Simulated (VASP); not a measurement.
# MoSe2 in VASP: notebook

MoSe2 is run at these levels: PBE+D3(BJ); tasks: single point.

Everything below comes from runs of VASP 6.6.1. Logs are shortened: lines on timing, memory, paths and dates and some standing lists are left out, and cuts for length are marked.

## Step 1: The cell of the first run

The cell holds a slab with vacuum, 3 atoms: a = 3.413 Å, b = 3.413 Å, c = 32.683 Å, α = 90.00°, β = 90.00°, γ = 120.00°.

## Step 2: Single point, PBE+D3(BJ)

The input, INCAR:

```
PREC = Accurate
ENCUT = 400
EDIFF = 1E-6
ISMEAR = 0
SIGMA = 0.02
LREAL = False
LASPH = True
NELM = 120
ALGO = Normal
ISIF = 2
LWAVE = False
LCHARG = True
LDIPOL = True
IDIPOL = 3
DIPOL = 0.5 0.5 0.500
GGA = PE
IVDW = 12
LELF = True
LVHAR = True
LVACPOTAV = True
NBANDS = 20
GGA_COMPAT = False
NELMDL = -8
```

The input, KPOINTS:

```
regular mesh
0
Gamma
  9 9 1
```

The input, POSCAR:

```
MoSe2
1.0
    3.4130000000      0.0000000000      0.0000000000
   -1.7065000000      2.9557447031      0.0000000000
    0.0000000000      0.0000000000     32.6832869434
Se Mo
2 1
Direct
    0.3333333333      0.6666666667      0.4478518402
    0.3333333333      0.6666666667      0.5521253181
    0.0000000000      0.0000000000      0.4999876323
```

Potentials or basis: VASP PAW PBE potentials, release 64 (Se, Mo_sv).

The run is started by

```
> cat potpaw_PBE.64/Se/POTCAR potpaw_PBE.64/Mo_sv/POTCAR > POTCAR
> mpirun -np 1 vasp_std > vasp.out
```

OUTCAR:

```text
PREC = Accurate
   ENCUT = 400
   EDIFF = 1E-6
   ISMEAR = 0
   LREAL = False
   LASPH = True
   NELM = 120
   ISIF = 2
   GGA = PE
   IVDW = 12
   NELMDL = -8
 IVDW          = 12

 ion  position               nearest neighbor table
   1  0.333  0.667  0.448-   3 2.61   3 2.61   3 2.61
   2  0.333  0.667  0.552-   3 2.61   3 2.61   3 2.61
   3  0.000  0.000  0.500-   1 2.61   1 2.61   1 2.61   2 2.61   2 2.61   2 2.61

  LATTYP: Found a hexagonal cell.
 ALAT       =     3.4130000000
 C/A-ratio  =     9.5761168894

  Lattice vectors:

 A1 = (   3.4130000000,   0.0000000000,   0.0000000000)
 A2 = (  -1.7065000000,   2.9557447031,   0.0000000000)
 A3 = (   0.0000000000,   0.0000000000,  32.6832869434)

Analysis of symmetry for initial positions (statically):
=====================================================================
 Subroutine PRICEL returns:
 Original cell was already a primitive cell.

 Routine SETGRP: Setting up the symmetry group for a
 hexagonal supercell.

 Subroutine GETGRP returns: Found 12 space group operations
 (whereof  6 operations were pure point group operations)
 out of a pool of 24 trial point group operations.

The static configuration has the point symmetry C_3v.
 The point group associated with its full space group is D_3h.

Analysis of symmetry for dynamics (positions and initial velocities):
=====================================================================
 Subroutine PRICEL returns:
 Original cell was already a primitive cell.

 Routine SETGRP: Setting up the symmetry group for a
 hexagonal supercell.

 Subroutine GETGRP returns: Found 12 space group operations
 (whereof  6 operations were pure point group operations)
 out of a pool of 24 trial point group operations.

The dynamic configuration has the point symmetry C_3v.
 The point group associated with its full space group is D_3h.

 Subroutine INISYM returns: Found 12 space group operations
 (whereof  6 operations are pure point group operations),
 and found     1 'primitive' translations

----------------------------------------------------------------------------------------

                                     Primitive cell

  volume of cell :     329.7076

  direct lattice vectors                    reciprocal lattice vectors
     3.413000000  0.000000000  0.000000000     0.292997363  0.169162106  0.000000000
    -1.706500000  2.955744703  0.000000000     0.000000000  0.338324213  0.000000000
     0.000000000  0.000000000 32.683286943     0.000000000  0.000000000  0.030596678

  length of vectors
     3.413000000  3.413000000 32.683286943     0.338324213  0.338324213  0.030596678

  position of ions in fractional coordinates (direct lattice)
     0.333333333  0.666666667  0.447851840
     0.333333333  0.666666667  0.552125318
     0.000000000  0.000000000  0.499987632

  ion indices of the primitive-cell ions
   primitive index   ion index
                 1           1
                 2           2
                 3           3

----------------------------------------------------------------------------------------

 KPOINTS: regular mesh

Automatic generation of k-mesh.
 Grid dimensions read from file:
 generate k-points for:    9    9    1

 Generating k-lattice:

  Cartesian coordinates                     Fractional coordinates (reciprocal lattice)
     0.032555263  0.018795790  0.000000000     0.111111111  0.000000000  0.000000000
     0.000000000  0.037591579  0.000000000     0.000000000  0.111111111  0.000000000
     0.000000000  0.000000000  0.030596678     0.000000000  0.000000000  1.000000000

  Length of vectors
     0.037591579  0.037591579  0.030596678

  Shift w.r.t. Gamma in fractional coordinates (k-lattice)
     0.000000000  0.000000000  0.000000000

 Subroutine IBZKPT returns following result:
 ===========================================

 Found     12 irreducible k-points:

 Following reciprocal coordinates:
            Coordinates               Weight
  0.000000  0.000000  0.000000      1.000000
  0.111111 -0.000000  0.000000      6.000000
  0.222222 -0.000000  0.000000      6.000000
  0.333333 -0.000000  0.000000      6.000000
  0.444444 -0.000000  0.000000      6.000000
  0.111111  0.111111  0.000000      6.000000
  0.222222  0.111111  0.000000     12.000000
  0.333333  0.111111  0.000000     12.000000
  0.444444  0.111111  0.000000      6.000000
  0.222222  0.222222  0.000000      6.000000
  0.333333  0.222222  0.000000     12.000000
  0.333333  0.333333  0.000000      2.000000
   k-points           NKPTS =     12   k-points in BZ     NKDIM =     12   number of bands    NBANDS=     20
   number of dos      NEDOS =    301   number of ions     NIONS =      3
   total plane-waves  NPLWV = 124416
   dimension x,y,z NGX =    24 NGY =   24 NGZ =  216
   dimension x,y,z NGXF=    48 NGYF=   48 NGZF=  432
   ions per type =               2   1
   NGX,Y,Z   is equivalent  to a cutoff of  11.69, 11.69, 10.99 a.u.
   NGXF,Y,Z  is equivalent  to a cutoff of  23.38, 23.38, 21.97 a.u.
 SYSTEM =  unknown system
   PREC   = accura    normal or accurate (medium, high low for compatibility)
   ISTART =      0    job   : 0-new  1-cont  2-samecut
   ICHARG =      2    charge: 1-file 2-atom 10-const
   ISPIN  =      1    spin polarized calculation?
   LNONCOLLINEAR =      F non collinear calculations
   LSORBIT =      F    spin-orbit coupling
   LASPH  =      T    aspherical Exc in radial PAW
   ENCUT  =  400.0 eV  29.40 Ry    5.42 a.u.   5.57  5.57 53.30*2*pi/ulx,y,z
   NELM   =    120;   NELMIN=  2; NELMDL= -8     # of ELM steps
   EDIFF  = 0.1E-05   stopping-criterion for ELM
   LREAL  =      F    real-space projection
   EDIFFG = 0.1E-04   stopping-criterion for IOM
   NSW    =      0    number of steps for IOM
   IBRION =     -1    ionic relax: 0-MD 1-quasi-New 2-CG
   NFREE  =      0    steps in history (QN), initial steepest desc. (CG)
   ISIF   =      2    stress and relaxation
   ISYM   =      2    0-nonsym 1-usesym 2-fastsym
   POTIM  = 0.5000    time-step for ionic-motion
   TEBEG  =    0.0;   TEEND  =   0.0 temperature during run
   PSTRESS=    0.0 pullay stress
   NELECT =      26.0000    total number of electrons
   NUPDOWN=      -1.0000    fix difference up-down
   EMIN   =  10.00;   EMAX   =-10.00  energy-range for DOS
   EFERMI =   0.00;   METHOD = LEGACY
   ISMEAR =     0;   SIGMA  =   0.02  broadening in eV -4-tet -1-fermi 0-gaus
   EFERMI_NEDOS =   21; number of points for ismear=-14 and -15
   IALGO  =     38    algorithm
   IMIX   =      4    mixing-type and parameters
     AMIX     =   0.40;   BMIX     =  1.00
     AMIX_MAG =   1.60;   BMIX_MAG =  1.00
  volume/ion in A,a.u.               =     109.90       741.66
  Fermi-wavevector in a.u.,A,eV,Ry     =   0.702031  1.326646  6.705598  0.492848
  Thomas-Fermi vector in A             =   1.786619
   LORBIT       =      0    0 simple, 1 ext, 2 COOP (PROOUT), +10 PAW based schemes
   GGA     = PE    functional components
   LHFCALC =     F    Hartree Fock is set to
   AEXX    =    0.0000 exact exchange contribution
   IVDW    =    12    specifies the selected vdW correction
   LEPSILON=     F    determine dielectric tensor
   LRPA    =     F    only Hartree local field effects (RPA)
 non-spin polarized calculation
 Gauss-broadening in eV      SIGMA  =   0.02
  energy-cutoff  :      400.00
  volume of cell :      329.71
 maximum number of plane-waves:      6071
 NGX is ok and might be reduce to    24
   NGX = 11   NGY = 11   NGZ =107

 dipolmoment           0.000000      0.000000      0.000000 electrons x Angstroem

 number of electron      26.0000002 magnetization

 dipolmoment           0.000000      0.000000     -0.000438 electrons x Angstroem

 Free energy of the ion-electron system (eV)
  ---------------------------------------------------
  ext. energy  EPLUGINS =         0.00000000
  ---------------------------------------------------
  free energy    TOTEN  =       -19.86966123 eV

  energy without entropy =      -19.86966123  energy(sigma->0) =      -19.86966123

 E-fermi :  -3.1488     XC(G=0):  -2.3975

 val. band max:       -3.2478463549   @ k =   0.3333   0.3333   0.0000
 cond. band min:      -1.9780314315   @ k =   0.3333   0.3333   0.0000
 fundamental gap:      1.2698149234
 Fermi energy:        -3.1487956321

 k-point     1 :       0.0000    0.0000    0.0000
  band No.  band energies     occupation
      1     -64.2078      2.00000
      2     -38.2918      2.00000
      3     -38.1960      2.00000
      4     -38.1960      2.00000
      5     -17.0174      2.00000
      6     -16.1582      2.00000
[... 12 lines left out ...]
     19       1.7413      0.00000
     20       2.0976      0.00000

 k-point     2 :       0.1111   -0.0000    0.0000
  band No.  band energies     occupation
      1     -64.2061      2.00000
      2     -38.2878      2.00000
      3     -38.2162      2.00000
      4     -38.2007      2.00000
      5     -16.8768      2.00000
      6     -16.0779      2.00000
[... 12 lines left out ...]
     19       1.9637      0.00000
     20       2.3410      0.00000

 k-point     3 :       0.2222   -0.0000    0.0000
  band No.  band energies     occupation
      1     -64.2020      2.00000
      2     -38.2777      2.00000
      3     -38.2669      2.00000
      4     -38.2126      2.00000
      5     -16.4932      2.00000
      6     -15.8599      2.00000
[... 12 lines left out ...]
     19       2.5793      0.00000
     20       2.9833      0.00000

 k-point     4 :       0.3333   -0.0000    0.0000
  band No.  band energies     occupation
      1     -64.1973      2.00000
      2     -38.3241      2.00000
      3     -38.2662      2.00000
      4     -38.2260      2.00000
      5     -15.9928      2.00000
      6     -15.5805      2.00000
[... 153 lines left out ...]
 k-point    11 :       0.3333    0.2222    0.0000
  band No.  band energies     occupation
      1     -64.1928      2.00000
      2     -38.3408      2.00000
      3     -38.2759      2.00000
      4     -38.2553      2.00000
      5     -15.4562      2.00000
      6     -15.2735      2.00000
[... 12 lines left out ...]
     19       4.2831      0.00000
     20       4.9231      0.00000

 k-point    12 :       0.3333    0.3333    0.0000
  band No.  band energies     occupation
      1     -64.1920      2.00000
      2     -38.3242      2.00000
      3     -38.3050      2.00000
      4     -38.2533      2.00000
      5     -15.3519      2.00000
      6     -15.2102      2.00000
[... 12 lines left out ...]
     19       3.3358      0.00000
     20       5.5075      0.00000

------------------------ aborting loop because EDIFF is reached ----------------------------------------

 vacuum level on the upper side and lower side of the slab       (xc-potential included)        -0.120        -0.115

 Edisp (eV)   -0.95568

 E8    (eV) :    -0.4397

  FORCE on cell =-STRESS in cart. coord.  units (eV):
  Direction    XX          YY          ZZ          XY          YZ          ZX
  --------------------------------------------------------------------------------------
  -------------------------------------------------------------------------------------
  Total      -4.15343    -4.15343    -3.62482     0.00000     0.00000     0.00000
  in kB     -20.18313   -20.18313   -17.61442     0.00000     0.00000     0.00000
  external pressure =      -19.33 kB  Pullay stress =        0.00 kB

 VOLUME and BASIS-vectors are now :
 -----------------------------------------------------------------------------
  energy-cutoff  :      400.00
  volume of cell :      329.71
      direct lattice vectors                 reciprocal lattice vectors
     3.413000000  0.000000000  0.000000000     0.292997363  0.169162106  0.000000000
    -1.706500000  2.955744703  0.000000000     0.000000000  0.338324213  0.000000000
     0.000000000  0.000000000 32.683286943     0.000000000  0.000000000  0.030596678

 POSITION                                       TOTAL-FORCE (eV/Angst)
 -----------------------------------------------------------------------------------
     -0.00000      1.97050     14.63727        -0.000000      0.000000      1.029295
     -0.00000      1.97050     18.04527        -0.000000      0.000000     -1.029295
      0.00000      0.00000     16.34124         0.000000     -0.000000      0.000000
 -----------------------------------------------------------------------------------
    total drift:                                0.000000     -0.000000     -0.047472

  FREE ENERGIE OF THE ION-ELECTRON SYSTEM (eV)
  ---------------------------------------------------
  free  energy   TOTEN  =       -20.8253386720 eV

  energy  without entropy=      -20.8253386720  energy(sigma->0) =      -20.82533867

 vacuum level on the upper side and lower side of the slab         2.096         2.104
```

Run time: 69 s. Hardware: 1 thread of Intel Xeon Platinum 8559C (Emerald Rapids), shared host; peak memory 0.37 GiB.

Results:

- Free energy: -20.8253 eV
- Largest force: 1.029 eV/Å
- Band gap on the k mesh: 1.27 eV
- Dispersion energy per atom: -0.319 eV
- Ionisation potential of the upper face: 5.34 eV

Forces in eV/Å, atoms in the order of the input:
```
Se   0.000  0.000  1.029
Se   0.000  0.000 -1.029
Mo   0.000  0.000  0.000
```

## Step 3: Single point, PBE+D3(BJ)

The input, INCAR:

```
SYSTEM = MoSe2
ALGO = Normal ; DIPOL = 0.5 0.5 0.500
EDIFF = 1E-6 ; ENCUT = 400
GGA = PE ; GGA_COMPAT = .FALSE.
IDIPOL = 3 ; ISIF = 2
ISMEAR = 0 ; IVDW = 12
LASPH = .TRUE. ; LCHARG = .FALSE.
LDIPOL = .TRUE. ; LREAL = .FALSE.
LWAVE = .FALSE. ; NBANDS = 20
NELM = 120 ; NELMDL = -8
PREC = Accurate ; SIGMA = 0.02
```

The input, KPOINTS:

```
k-points
0
G
  9 9 1
  0 0 0
```

The input, POSCAR:

```
MoSe2
1.0
    3.4130000000      0.0000000000      0.0000000000
   -1.7065000000      2.9557447031      0.0000000000
    0.0000000000      0.0000000000     32.6832869434
Se Mo
2 1
Direct
    0.3333333333      0.6666666667      0.4460772329
    0.3333333333      0.6666666667      0.5538999254
    0.0000000000      0.0000000000      0.4999876001
```

Potentials or basis: VASP PAW PBE potentials, release 64 (Se, Mo_sv).

The run is started by

```
> cat potpaw_PBE.64/Se/POTCAR potpaw_PBE.64/Mo_sv/POTCAR > POTCAR
> mpirun -np 1 vasp_std > vasp.out
```

Run time: 67 s. Hardware: 1 thread of Intel Xeon Platinum 8559C (Emerald Rapids), shared host; peak memory 0.37 GiB.

The run converged. Its results:

```yaml
Free_energy: -20.6639 eV
Largest_force: 1.734 eV/Å
Band_gap_on_the_k_mesh: 1.32 eV
Dispersion_energy_per_atom: -0.314 eV
```

Forces in eV/Å, atoms in the order of the input:
```
Se   0.000  0.000  1.734
Se   0.000  0.000 -1.734
Mo   0.000  0.000  0.000
```

Levels at points of the mesh, in eV from the valence-band top:
| k point | band 11 | band 12 | band 13 | band 14 | band 15 | band 16 |
| --- | --- | --- | --- | --- | --- | --- |
| (0.00, 0.00, 0.00) | -0.99 | -0.99 | -0.35 | 2.45 | 2.45 | 2.53 |
